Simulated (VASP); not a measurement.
KCl:

```
CELL_PARAMETERS angstrom
0.00000 3.14485 3.14485
3.04547 0.00000 3.14485
3.04547 3.14485 0.00000
ATOMIC_POSITIONS crystal
K 0.00000 0.00000 0.00000
Cl 0.50000 0.50000 0.50000
```

This cell differs from its parent crystal: uniaxial x strain -3.2%.

Base run:

```yaml
Program: VASP 6.6.1
Functional: r2SCAN
Potentials_or_basis: VASP PAW PBE potentials, release 64 (K_sv, Cl)
Cutoff: 520 eV
k_mesh: 8 × 8 × 8
Occupations: gaussian, width 0.01 eV
Spin: no spin polarisation
```

Its results: band gap on the k mesh 5.92 eV; pressure 0.7 GPa.

Question: The run is repeated on the same cell with these changes: functional from r2SCAN to PBE; occupations from gaussian, width 0.01 eV to fermi-dirac, width 0.02 eV. What comes out?

Answer: Band gap on the k mesh 5.28 eV; pressure 1.6 GPa.

Caveats: the PAW data sets were made with another functional, which shifts forces and pressure a little (at least some runs).

A k mesh can miss the band edges.

Wall-clock times with 2 atoms in the input: PBE single point, 52 s; r2SCAN single point, 5.4 min. They ran on one MPI rank of virtual AMD Turin. Launch command: `mpirun -np 1 vasp_std > vasp.out`. This isn't a like-for-like benchmark. The hosts were shared, so the times are rough.
